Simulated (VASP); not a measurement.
# PbO (Pbcm) in VASP: further runs

PbO is run at these levels: PBE; tasks: single point.

All numbers are computed with VASP 6.6.1; they aren't measurements. Logs are shortened: lines on timing, memory, paths and dates and some standing lists are left out, and cuts for length are marked.

## (1) The cell of the first run

Symmetry: Pbcm, No. 57, orthorhombic system. Conventional cell: a = 5.915 Å, b = 5.512 Å, c = 4.774 Å, α = 90.00°, β = 90.00°, γ = 90.00°. Pb (site symmetry m) has 4 O at 2.18 to 2.51 Å within 2.9 Å. Within 3.2 Å of O (site symmetry m) lie 5 Pb at 2.18 to 3.19 Å and 6 O at 2.99 to 3.17 Å.

## (2) Single point, PBE

INCAR

```
SYSTEM = PbO
PREC     = Accurate       ! precision mode
ENCUT    = 520            ! plane-wave cutoff, eV
EDIFF    = 1E-7           ! SCF threshold, eV
ISMEAR   = -1             ! smearing method
SIGMA    = 0.05           ! smearing width, eV
LREAL    = .FALSE.        ! projectors in reciprocal space
LASPH    = .TRUE.         ! aspherical terms in the spheres
NELM     = 80             ! most SCF steps
ALGO     = Normal         ! electronic algorithm
ISIF     = 2              ! what is computed and relaxed
LWAVE    = .FALSE.        ! write WAVECAR
LCHARG   = .TRUE.         ! write CHGCAR
GGA      = PE             ! functional
LELF     = .TRUE.         ! ELF
LVHAR    = .TRUE.       
NBANDS   = 50             ! bands
```

KPOINTS

```
regular mesh
0
G
  5 5 6
  0 0 0
```

POSCAR

```
PbO
1.0
    5.9149150414      0.0000000000      0.0000000000
    0.0000000000      5.5122659576      0.0000000000
    0.0000000000      0.0000000000      4.7744115114
Pb O
4 4
Direct
    0.7690000000      0.5140000000      0.2500000000
    0.2310000000      0.4860000000      0.7500000000
    0.7690000000      0.9860000000      0.7500000000
    0.2310000000      0.0140000000      0.2500000000
    0.1320000000      0.5820000000      0.2500000000
    0.8680000000      0.4180000000      0.7500000000
    0.1320000000      0.9180000000      0.7500000000
    0.8680000000      0.0820000000      0.2500000000
```

Potentials or basis: VASP PAW PBE potentials, release 64 (Pb_d, O).

On the command line:

```
cat potpaw_PBE.64/Pb_d/POTCAR potpaw_PBE.64/O/POTCAR > POTCAR
mpirun -np 1 vasp_std > vasp.out
```

OUTCAR:

```text
SYSTEM = PbO
   PREC = Accurate
   ENCUT = 520
   EDIFF = 1E-7
   ISMEAR = -1
   LREAL = .FALSE.
   LASPH = .TRUE.
   NELM = 80
   ISIF = 2
   GGA = PE

 ion  position               nearest neighbor table
   1  0.769  0.514  0.250-   5 2.18   8 2.45   6 2.51   6 2.51   3 3.53   3 3.53   2 3.63   2 3.63
                             3 3.76   3 3.76   4 3.88   4 3.88   2 3.98   2 3.98
   2  0.231  0.486  0.750-   6 2.18   7 2.45   5 2.51   5 2.51   4 3.53   4 3.53   1 3.63   1 3.63
                             4 3.76   4 3.76   3 3.88   3 3.88   1 3.98   1 3.98
   3  0.769  0.986  0.750-   7 2.18   6 2.45   8 2.51   8 2.51   1 3.53   1 3.53   4 3.63   4 3.63
                             1 3.76   1 3.76   2 3.88   2 3.88   4 3.98   4 3.98
   4  0.231  0.014  0.250-   8 2.18   5 2.45   7 2.51   7 2.51   2 3.53   2 3.53   3 3.63   3 3.63
                             2 3.76   2 3.76   1 3.88   1 3.88   3 3.98   3 3.98
   5  0.132  0.582  0.250-   1 2.18   4 2.45   2 2.51   2 2.51
   6  0.868  0.418  0.750-   2 2.18   3 2.45   1 2.51   1 2.51
   7  0.132  0.918  0.750-   3 2.18   2 2.45   4 2.51   4 2.51
   8  0.868  0.082  0.250-   4 2.18   1 2.45   3 2.51   3 2.51

  LATTYP: Found a simple orthorhombic cell.
 ALAT       =     4.7744115114
 B/A-ratio  =     1.1545435379
 C/A-ratio  =     1.2388783471

  Lattice vectors:

 A1 = (   0.0000000000,   0.0000000000,  -4.7744115114)
 A2 = (   0.0000000000,   5.5122659576,   0.0000000000)
 A3 = (   5.9149150414,   0.0000000000,   0.0000000000)

Analysis of symmetry for initial positions (statically):
=====================================================================
 Subroutine PRICEL returns:
 Original cell was already a primitive cell.

 Routine SETGRP: Setting up the symmetry group for a
 simple orthorhombic supercell.

 Subroutine GETGRP returns: Found  8 space group operations
 (whereof  2 operations were pure point group operations)
 out of a pool of  8 trial point group operations.

The static configuration has the point symmetry S_2 .
 The point group associated with its full space group is D_2h.

Analysis of symmetry for dynamics (positions and initial velocities):
=====================================================================
 Subroutine PRICEL returns:
 Original cell was already a primitive cell.

 Routine SETGRP: Setting up the symmetry group for a
 simple orthorhombic supercell.

 Subroutine GETGRP returns: Found  8 space group operations
 (whereof  2 operations were pure point group operations)
 out of a pool of  8 trial point group operations.

The dynamic configuration has the point symmetry S_2 .
 The point group associated with its full space group is D_2h.

 Subroutine INISYM returns: Found  8 space group operations
 (whereof  2 operations are pure point group operations),
 and found     1 'primitive' translations

----------------------------------------------------------------------------------------

                                     Primitive cell

  volume of cell :     155.6677

  direct lattice vectors                    reciprocal lattice vectors
     5.914915041  0.000000000  0.000000000     0.169064136  0.000000000  0.000000000
     0.000000000  5.512265958  0.000000000     0.000000000  0.181413598  0.000000000
     0.000000000  0.000000000  4.774411511     0.000000000  0.000000000  0.209449897

  length of vectors
     5.914915041  5.512265958  4.774411511     0.169064136  0.181413598  0.209449897

  position of ions in fractional coordinates (direct lattice)
     0.769000000  0.514000000  0.250000000
     0.231000000  0.486000000  0.750000000
     0.769000000  0.986000000  0.750000000
     0.231000000  0.014000000  0.250000000
     0.132000000  0.582000000  0.250000000
     0.868000000  0.418000000  0.750000000
     0.132000000  0.918000000  0.750000000
     0.868000000  0.082000000  0.250000000

  ion indices of the primitive-cell ions
   primitive index   ion index
                 1           1
                 2           2
                 3           3
                 4           4
                 5           5
                 6           6
                 7           7
                 8           8

----------------------------------------------------------------------------------------

 KPOINTS: regular mesh

Automatic generation of k-mesh.
 Grid dimensions read from file:
 generate k-points for:    5    5    6

 Generating k-lattice:

  Cartesian coordinates                     Fractional coordinates (reciprocal lattice)
     0.033812827  0.000000000  0.000000000     0.200000000  0.000000000  0.000000000
     0.000000000  0.036282720  0.000000000     0.000000000  0.200000000  0.000000000
     0.000000000  0.000000000  0.034908316     0.000000000  0.000000000  0.166666667

  Length of vectors
     0.033812827  0.036282720  0.034908316

  Shift w.r.t. Gamma in fractional coordinates (k-lattice)
     0.000000000  0.000000000  0.000000000

 Subroutine IBZKPT returns following result:
 ===========================================

 Found     36 irreducible k-points:

 Following reciprocal coordinates:
            Coordinates               Weight
  0.000000  0.000000  0.000000      1.000000
  0.200000  0.000000  0.000000      2.000000
  0.400000  0.000000  0.000000      2.000000
  0.000000  0.200000  0.000000      2.000000
  0.200000  0.200000  0.000000      4.000000
  0.400000  0.200000  0.000000      4.000000
[... 16 lines left out ...]
  0.200000  0.200000  0.333333      8.000000
  0.400000  0.200000  0.333333      8.000000
 [... further k-points ...]
   k-points           NKPTS =     36   k-points in BZ     NKDIM =     36   number of bands    NBANDS=     50
   number of dos      NEDOS =    301   number of ions     NIONS =      8
   total plane-waves  NPLWV =  72576
   dimension x,y,z NGX =    48 NGY =   42 NGZ =   36
   dimension x,y,z NGXF=    96 NGYF=   84 NGZF=   72
   ions per type =               4   4
   NGX,Y,Z   is equivalent  to a cutoff of  13.49, 12.67, 12.54 a.u.
   NGXF,Y,Z  is equivalent  to a cutoff of  26.98, 25.33, 25.07 a.u.
 SYSTEM =  PbO
   PREC   = accura    normal or accurate (medium, high low for compatibility)
   ISTART =      0    job   : 0-new  1-cont  2-samecut
   ICHARG =      2    charge: 1-file 2-atom 10-const
   ISPIN  =      1    spin polarized calculation?
   LNONCOLLINEAR =      F non collinear calculations
   LSORBIT =      F    spin-orbit coupling
   LASPH  =      T    aspherical Exc in radial PAW
   ENCUT  =  520.0 eV  38.22 Ry    6.18 a.u.  11.00 10.25  8.88*2*pi/ulx,y,z
   NELM   =     80;   NELMIN=  2; NELMDL= -5     # of ELM steps
   EDIFF  = 0.1E-06   stopping-criterion for ELM
   LREAL  =      F    real-space projection
   EDIFFG = 0.1E-05   stopping-criterion for IOM
   NSW    =      0    number of steps for IOM
   IBRION =     -1    ionic relax: 0-MD 1-quasi-New 2-CG
   NFREE  =      0    steps in history (QN), initial steepest desc. (CG)
   ISIF   =      2    stress and relaxation
   ISYM   =      2    0-nonsym 1-usesym 2-fastsym
   POTIM  = 0.5000    time-step for ionic-motion
   TEBEG  =    0.0;   TEEND  =   0.0 temperature during run
   PSTRESS=    0.0 pullay stress
   NELECT =      80.0000    total number of electrons
   NUPDOWN=      -1.0000    fix difference up-down
   EMIN   =  10.00;   EMAX   =-10.00  energy-range for DOS
   EFERMI =   0.00;   METHOD = LEGACY
   ISMEAR =    -1;   SIGMA  =   0.05  broadening in eV -4-tet -1-fermi 0-gaus
   EFERMI_NEDOS =   21; number of points for ismear=-14 and -15
   IALGO  =     38    algorithm
   IMIX   =      4    mixing-type and parameters
     AMIX     =   0.40;   BMIX     =  1.00
     AMIX_MAG =   1.60;   BMIX_MAG =  1.00
  volume/ion in A,a.u.               =      19.46       131.31
  Fermi-wavevector in a.u.,A,eV,Ry     =   1.311310  2.478016 23.395673  1.719533
  Thomas-Fermi vector in A             =   2.441780
   LORBIT       =      0    0 simple, 1 ext, 2 COOP (PROOUT), +10 PAW based schemes
   GGA     = PE    functional components
   LHFCALC =     F    Hartree Fock is set to
   AEXX    =    0.0000 exact exchange contribution
   IVDW    =     0    specifies the selected vdW correction
   LEPSILON=     F    determine dielectric tensor
   LRPA    =     F    only Hartree local field effects (RPA)
 non-spin polarized calculation
  energy-cutoff  :      520.00
  volume of cell :      155.67
 maximum number of plane-waves:      4214
 NGX is ok and might be reduce to    48

 number of electron      79.9999993 magnetization

 Free energy of the ion-electron system (eV)
  ---------------------------------------------------
  ext. energy  EPLUGINS =         0.00000000
  ---------------------------------------------------
  free energy    TOTEN  =       -42.42814788 eV

  energy without entropy =      -42.42814787  energy(sigma->0) =      -42.42814787

 E-fermi :   5.6050     XC(G=0): -10.0469

 val. band max:        4.6117543699   @ k =   0.4000   0.2000   0.0000
 cond. band min:       6.5535279738   @ k =   0.4000   0.4000   0.3333
 fundamental gap:      1.9417736039
 Fermi energy:         5.6050415693

 k-point     1 :       0.0000    0.0000    0.0000
  band No.  band energies     occupation
      1     -12.7081      2.00000
      2     -12.5870      2.00000
      3     -12.5103      2.00000
      4     -12.4571      2.00000
      5     -10.9372      2.00000
      6     -10.8807      2.00000
[... 42 lines left out ...]
     49      12.1292      0.00000
     50      12.6461      0.00000

 k-point     2 :       0.2000    0.0000    0.0000
  band No.  band energies     occupation
      1     -12.6967      2.00000
      2     -12.5800      2.00000
      3     -12.5008      2.00000
      4     -12.4483      2.00000
      5     -10.9339      2.00000
      6     -10.8841      2.00000
[... 42 lines left out ...]
     49      12.0262      0.00000
     50      12.0853      0.00000

 k-point     3 :       0.4000    0.0000    0.0000
  band No.  band energies     occupation
      1     -12.6781      2.00000
      2     -12.5684      2.00000
      3     -12.4853      2.00000
      4     -12.4339      2.00000
      5     -10.9274      2.00000
      6     -10.8911      2.00000
[... 1102 lines left out ...]
     49      11.6059      0.00000
     50      11.8128      0.00000

 k-point    24 :       0.4000    0.2000    0.3333
  band No.  band energies     occupation
      1     -12.4958      2.00000
      2     -12.4648      2.00000
      3     -12.4061      2.00000
      4     -12.3848      2.00000
      5     -10.8577      2.00000
      6     -10.8415      2.00000
[... 42 lines left out ...]
     49      11.8590      0.00000
     50      12.1375      0.00000

 [... further k-points ...]
[... 5 lines left out ...]
  --------------------------------------------------------------------------------------
  -------------------------------------------------------------------------------------
  Total        4.3402851     -2.5610483      0.1544489      0.0000000      0.0000000      0.0000000
  in kB       44.6714771    -26.3590544      1.5896329      0.0000000      0.0000000      0.0000000
  external PRESSURE =       6.6340185 kB  Pullay stress =       0.0000000 kB

 VOLUME and BASIS-vectors are now :
 -----------------------------------------------------------------------------
  energy-cutoff  :      520.00
  volume of cell :      155.67
      direct lattice vectors                 reciprocal lattice vectors
     5.914915041  0.000000000  0.000000000     0.169064136  0.000000000  0.000000000
     0.000000000  5.512265958  0.000000000     0.000000000  0.181413598  0.000000000
     0.000000000  0.000000000  4.774411511     0.000000000  0.000000000  0.209449897

 POSITION                                       TOTAL-FORCE (eV/Angst)
 -----------------------------------------------------------------------------------
      4.54857      2.83330      1.19360        -0.071962     -0.928414     -0.000000
      1.36635      2.67896      3.58081         0.071962      0.928414     -0.000000
      4.54857      5.43509      3.58081        -0.071962      0.928414     -0.000000
      1.36635      0.07717      1.19360         0.071962     -0.928414      0.000000
      0.78077      3.20814      1.19360         0.721379      0.303426      0.000000
      5.13415      2.30413      3.58081        -0.721379     -0.303426     -0.000000
      0.78077      5.06026      3.58081         0.721379     -0.303426      0.000000
      5.13415      0.45201      1.19360        -0.721379      0.303426      0.000000
 -----------------------------------------------------------------------------------
    total drift:                                0.000000     -0.000000     -0.000000

  FREE ENERGIE OF THE ION-ELECTRON SYSTEM (eV)
  ---------------------------------------------------
  free  energy   TOTEN  =       -42.4281478750 eV

  energy  without entropy=      -42.4281478737  energy(sigma->0) =      -42.42814787
```

It took 8.1 min on 1 thread of Intel Xeon 8259CL, shared host; peak memory 0.38 GiB.

Results:

```
Free energy            : -42.4281 eV
Pressure               : 0.7 GPa
Largest force          : 0.931 eV/Å
Band gap on the k mesh : 1.94 eV (least direct gap 2.12 eV)
```

Forces on the atoms (eV/Å):
```
Pb  -0.072 -0.928  0.000
Pb   0.072  0.928  0.000
Pb  -0.072  0.928  0.000
Pb   0.072 -0.928  0.000
O    0.721  0.303  0.000
O   -0.721 -0.303  0.000
O    0.721 -0.303  0.000
O   -0.721  0.303  0.000
```

Stress tensor (GPa, compression positive):
```
 4.47  0.00  0.00
 0.00 -2.64  0.00
 0.00  0.00  0.16
```

Caveat: the stress differs along the axes, from -3 to 4 GPa; spin-orbit coupling is left out, which moves the levels of the heavy elements. A k mesh can miss the band edges.

## (3) Single point, PBE

This run uses another cell than the first one, of 19.84 Å³/atom.

INCAR

```
ALGO = Normal
EDIFF = 1E-7
ENCUT = 520
GGA = PE
ISIF = 2
ISMEAR = -1
LASPH = T
LCHARG = F
LREAL = F
LWAVE = F
NBANDS = 50
NELM = 60
PREC = Accurate
SIGMA = 0.05
```

KPOINTS

```
k-points
0
Gamma
  5 5 6
```

POSCAR, as its differences from that of step 2:

```diff
@@ -2,5 +2,5 @@
 1.0
-    5.9149150414      0.0000000000      0.0000000000
-    0.0000000000      5.5122659576      0.0000000000
-    0.0000000000      0.0000000000      4.7744115114
+    5.9533246568      0.0000000000      0.0000000000
+    0.0000000000      5.5480608953      0.0000000000
+    0.0000000000      0.0000000000      4.8054150523
 Pb O
```

Potentials or basis: VASP PAW PBE potentials, release 64 (Pb_d, O).

On the command line:

```
cat potpaw_PBE.64/Pb_d/POTCAR potpaw_PBE.64/O/POTCAR > POTCAR
mpirun -np 1 vasp_std > vasp.out
```

Wall time 9.2 min (1 thread of Intel Xeon 8259CL, shared host); peak memory 0.38 GiB.

It converged, with:

| Quantity | Value |
| --- | --- |
| Free energy | -42.4289 eV |
| Pressure | -0.9 GPa |
| Largest force | 0.987 eV/Å |
| Band gap on the k mesh | 1.91 eV (least direct gap 2.10 eV) |

Forces in eV/Å, atoms in the order of the input:
```
Pb   0.180 -0.971  0.000
Pb  -0.180  0.971  0.000
Pb   0.180  0.971  0.000
Pb  -0.180 -0.971  0.000
O    0.630  0.293  0.000
O   -0.630 -0.293  0.000
O    0.630 -0.293  0.000
O   -0.630  0.293  0.000
```

Stress tensor (GPa, compression positive):
```
 2.45  0.00  0.00
 0.00 -3.76  0.00
 0.00  0.00 -1.30
```

Levels at points of the mesh, in eV from the valence-band top:
```tsv
k point	band 37	band 38	band 39	band 40	band 41	band 42	band 43	band 44
(0.00, 0.00, 0.00)	-1.33	-0.88	-0.32	-0.03	3.48	3.95	4.30	4.65
(0.00, 0.00, 0.50)	-0.65	-0.65	-0.15	-0.15	4.09	4.09	4.58	4.58
```

Caveat: the stress differs along the axes, from -4 to 2 GPa; spin-orbit coupling is left out, which moves the levels of the heavy elements.

(Part 1 of 2 ends here.)
